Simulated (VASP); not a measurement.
# Pd (P6/mmm) in VASP: further runs, part 2 of 2

VASP 6.6.1.

## 4. Relaxation of shape and atoms at fixed volume, PBE

This run uses another cell than the first one, of 15.28 Å³/atom.

Input file INCAR:

```
PREC = Accurate
ENCUT = 500
EDIFF = 1E-7
ISMEAR = -1
SIGMA = 0.08
LREAL = False
LASPH = True
NELM = 120
ALGO = Normal
ISIF = 4
LWAVE = False
LCHARG = False
GGA = PE
IBRION = 2
NSW = 50
EDIFFG = -0.005
GGA_COMPAT = False
NELMIN = 4
```

Input file KPOINTS:

```
Automatic mesh
0
Gamma
  16 16 15
```

Input file POSCAR:

```
Pd
1.0
    2.6213337464      0.0000000000      0.0000000000
   -1.3106668732      2.2701416162      0.0000000000
    0.0000000000      0.0000000000      2.5685620297
Pd
1
Direct
    0.0000000000      0.0000000000      0.0000000000
```

Started as:

```
$ cat potpaw_PBE.64/Pd/POTCAR > POTCAR
$ mpirun -np 1 vasp_std > vasp.out
```

It took 93 s on 1 thread of Intel Xeon 8259CL, shared host; peak memory 0.16 GiB.

The run converged. Its results:

```yaml
Free_energy: -4.9269 eV
Energy_gained_by_relaxing: 0.4 meV/atom
Ionic_steps: 3
Pressure_after_relaxing: 14.4 GPa
Band_gap_on_the_k_mesh: zero (bands 5 and 6 overlap by 2.14 eV)
```

Step by step:
```
step  energy change (eV)  largest force (eV/Å)  pressure (GPa)  volume (Å³)
   1              0.0000                0.0000           14.51        15.28
   2              0.0000                0.0000           14.34        15.28
   3             -0.0004                0.0000           14.41        15.28
```

Final structure:
```xyz
1
Lattice="2.6259 0.0000 0.0000 -1.3129 2.2741 0.0000 0.0000 0.0000 2.5596" Properties=species:S:1:pos:R:3 pbc="T T T"
Pd    0.0000    0.0000    0.0000
```

Levels at points of the mesh, in eV from the Fermi level:
| k point | band 3 | band 4 | band 5 | band 6 | band 7 | band 8 |
| --- | --- | --- | --- | --- | --- | --- |
| (0.00, 0.00, 0.00) | -2.95 | -2.95 | 0.04 | 0.04 | 16.24 | 17.55 |
| (0.50, 0.00, 0.00) | -1.91 | -0.37 | 0.38 | 1.00 | 7.09 | 15.26 |

## 5. Relaxation of cell and atoms, PBE

This run uses another cell than the first one, of 15.99 Å³/atom.

Input file INCAR:

```
SYSTEM = Pd
PREC     = Accurate       ! precision mode
ENCUT    = 500            ! plane-wave cutoff, eV
EDIFF    = 1E-7           ! SCF threshold, eV
ISMEAR   = -1             ! smearing method
SIGMA    = 0.08           ! smearing width, eV
LREAL    = .False.        ! projectors in reciprocal space
LASPH    = .True.         ! aspherical terms in the spheres
NELM     = 120            ! most SCF steps
ALGO     = Normal         ! electronic algorithm
ISIF     = 3              ! what is computed and relaxed
LWAVE    = .False.        ! write WAVECAR
LCHARG   = .False.        ! write CHGCAR
GGA      = PE             ! functional
IBRION   = 2              ! ionic algorithm
NSW      = 60             ! ionic steps
EDIFFG   = -0.005         ! ionic threshold
GGA_COMPAT= .False.      
NELMIN   = 4
```

Input file KPOINTS:

```
regular mesh
0
Gamma
  16 16 15
  0 0 0
```

Input file POSCAR:

```
Pd
1.0
    2.6979573292      0.0000000000      0.0000000000
   -1.3489786646      2.3364995854      0.0000000000
    0.0000000000      0.0000000000      2.5360798894
Pd
1
Direct
    0.0000000000      0.0000000000      0.0000000000
```

Potentials or basis: VASP PAW PBE potentials, release 64 (Pd).

Started as:

```
$ cat potpaw_PBE.64/Pd/POTCAR > POTCAR
$ mpirun -np 1 vasp_std > vasp.out
```

OUTCAR:

```text
SYSTEM = Pd
   PREC = Accurate
   ENCUT = 500
   EDIFF = 1E-7
   ISMEAR = -1
   LREAL = .False.
   LASPH = .True.
   NELM = 120
   ISIF = 3
   GGA = PE
   IBRION = 2
   NSW = 60
   EDIFFG = -0.005
   NELMIN = 4

 ion  position               nearest neighbor table
   1  0.000  0.000  0.000-

  LATTYP: Found a hexagonal cell.
 ALAT       =     2.6979573292
 C/A-ratio  =     0.9400000000

  Lattice vectors:

 A1 = (   2.6979573292,   0.0000000000,   0.0000000000)
 A2 = (  -1.3489786646,   2.3364995854,   0.0000000000)
 A3 = (   0.0000000000,   0.0000000000,   2.5360798894)

Analysis of symmetry for initial positions (statically):
=====================================================================
 Subroutine PRICEL returns:
 Original cell was already a primitive cell.

 Routine SETGRP: Setting up the symmetry group for a
 hexagonal supercell.

 Subroutine GETGRP returns: Found 24 space group operations
 (whereof 24 operations were pure point group operations)
 out of a pool of 24 trial point group operations.

The static configuration has the point symmetry D_6h.

Analysis of symmetry for dynamics (positions and initial velocities):
=====================================================================
 Subroutine PRICEL returns:
 Original cell was already a primitive cell.

 Routine SETGRP: Setting up the symmetry group for a
[... 432 lines left out ...]

 number of electron      10.0000006 magnetization

 Free energy of the ion-electron system (eV)
  ---------------------------------------------------
  ext. energy  EPLUGINS =         0.00000000
  ---------------------------------------------------
  free energy    TOTEN  =        -4.98051164 eV

  energy without entropy =       -4.95747527  energy(sigma->0) =       -4.96899345

 E-fermi :   8.0922     XC(G=0): -12.3897

 val. band max:        8.0887799673   @ k =   0.0625   0.0000   0.0000
 cond. band min:       8.1030655513   @ k =   0.0000   0.0000   0.0000
 fundamental gap:      0.0142855840
 Fermi energy:         8.0921859420

 k-point     1 :       0.0000    0.0000    0.0000
  band No.  band energies     occupation
      1       1.7165      2.00000
      2       3.5171      2.00000
      3       5.4862      2.00000
      4       5.4862      2.00000
      5       8.1031      0.93211
      6       8.1031      0.93211
      7      23.6544      0.00000
      8      25.5856      0.00000
      9      30.5912      0.00000
[... 265 lines left out ...]
 k-point    24 :       0.2500    0.1875    0.0000
  band No.  band energies     occupation
      1       4.2465      2.00000
      2       4.3015      2.00000
      3       5.3207      2.00000
      4       6.7373      2.00000
      5       7.5535      1.99762
      6       9.3824      0.00000
      7      18.4637      0.00000
      8      20.0282      0.00000
      9      28.7025      0.00000

 [... further k-points ...]

------------------------ aborting loop because EDIFF is reached ----------------------------------------

  FORCE on cell =-STRESS in cart. coord.  units (eV):
  Direction    XX          YY          ZZ          XY          YZ          ZX
  --------------------------------------------------------------------------------------
  -------------------------------------------------------------------------------------
  Total       -0.0022716     -0.0022716      0.0012862      0.0000000      0.0000000      0.0000000
  in kB       -0.2194451     -0.2194451      0.1242472      0.0000000      0.0000000      0.0000000
  external PRESSURE =      -0.1048810 kB  Pullay stress =       0.0000000 kB
[... 16 lines left out ...]
  FREE ENERGIE OF THE ION-ELECTRON SYSTEM (eV)
  ---------------------------------------------------
  free  energy   TOTEN  =        -4.9805116397 eV

  energy  without entropy=       -4.9574752663  energy(sigma->0) =       -4.96899345

 reached required accuracy - stopping structural energy minimisation
```

OSZICAR:

```text
N       E                     dE             d eps       ncg     rms          rms(c)
DAV:   1     0.381183170414E+02    0.38118E+02   -0.51139E+03  4344   0.996E+02
DAV:   2    -0.482088976923E+01   -0.42939E+02   -0.41826E+02  4586   0.189E+02
DAV:   3    -0.517595618843E+01   -0.35507E+00   -0.35385E+00  5218   0.206E+01
[... 69 lines left out ...]
       N       E                     dE             d eps       ncg     rms          rms(c)
DAV:   1    -0.498052199963E+01   -0.10998E-04   -0.25223E-04  4430   0.164E-01    0.206E-02
DAV:   2    -0.498051139597E+01    0.10604E-04   -0.48419E-05  4427   0.636E-02    0.560E-03
DAV:   3    -0.498051149209E+01   -0.96122E-07   -0.49960E-07  4712   0.613E-03    0.303E-03
DAV:   4    -0.498051160632E+01   -0.11423E-06   -0.27398E-07  4508   0.388E-03    0.736E-04
DAV:   5    -0.498051163968E+01   -0.33360E-07   -0.10147E-08  2188   0.919E-04
   9 F= -.49805116E+01 E0= -.49689935E+01  d E =-.448725E-05
```

CONTCAR:

```text
Pd
   1.00000000000000
     2.6941003072838043   -0.0000000000000000    0.0000000000000000
    -1.3470501536419022    2.3331593064376803   -0.0000000000000000
    -0.0000000000000000   -0.0000000000000000    2.6385407500328348
  Pd
     1
Direct
     0.0000000000000000    0.0000000000000000    0.0000000000000000

  0.00000000E+00  0.00000000E+00  0.00000000E+00
```

Wall time 3.8 min (1 thread of Intel Xeon 8259CL, shared host); peak memory 0.16 GiB.

Results:

- Free energy: -4.9805 eV
- Relaxed volume: 16.59 Å³/atom
- Relaxed cell: a = 2.694 Å, b = 2.694 Å, c = 2.639 Å, α = 90.00°, β = 90.00°, γ = 120.00°
- Space group after relaxing (to 0.1 Å): P6/mmm (No. 191)
- Energy gained by relaxing: 28.8 meV/atom
- Ionic steps: 9
- Pressure after relaxing: 0.0 GPa
- Band gap on the k mesh: zero (bands 5 and 6 overlap by 1.80 eV)

Step by step:
```
step  energy change (eV)  largest force (eV/Å)  pressure (GPa)  volume (Å³)
   1              0.0000                0.0000            5.81        15.99
   2             -0.0104                0.0000           -5.09        17.34
   3             -0.0282                0.0000           -0.99        16.70
   4             -0.0282                0.0000           -0.89        16.68
   5             -0.0285                0.0000            0.82        16.50
   6             -0.0288                0.0000            0.09        16.57
   7             -0.0288                0.0000            0.06        16.58
   8             -0.0288                0.0000           -0.04        16.59
   9             -0.0288                0.0000           -0.01        16.59
```

Final structure:
```cif
data_structure
_symmetry_space_group_name_H-M 'P 1'
_symmetry_Int_Tables_number 1
_cell_length_a 2.6941
_cell_length_b 2.6941
_cell_length_c 2.6385
_cell_angle_alpha 90.000
_cell_angle_beta 90.000
_cell_angle_gamma 120.000
_cell_volume 16.59
loop_
_atom_site_label
_atom_site_type_symbol
_atom_site_fract_x
_atom_site_fract_y
_atom_site_fract_z
_atom_site_occupancy
Pd1 Pd 0.00000 0.00000 0.00000 1
```

## 6. The runs side by side

```tsv
task	cell	gap on the mesh (eV)	pressure (GPa)
relaxation of shape and atoms at fixed volume	relaxed from a = 2.460, b = 2.460, c = 2.410 Å, angles 90.0, 90.0, 120.0°, 1 atom	none	80.3
relaxation of shape and atoms at fixed volume	relaxed from a = 2.543, b = 2.543, c = 2.492 Å, angles 90.0, 90.0, 120.0°, 1 atom	none	39.0
relaxation of shape and atoms at fixed volume	relaxed from a = 2.621, b = 2.621, c = 2.569 Å, angles 90.0, 90.0, 120.0°, 1 atom	none	14.4
relaxation of cell and atoms	relaxed from a = 2.698, b = 2.698, c = 2.536 Å, angles 90.0, 90.0, 120.0°, 1 atom	none	0.0
```

Alike in all rows: level PBE; potentials or basis VASP PAW PBE potentials, release 64 (Pd); no spin polarisation; k mesh 16 × 16 × 15; cutoff (eV) 500; smearing fermi-dirac 0.08 eV.

Total energies depend on the potentials used, so only differences within one code and one set of settings carry meaning.
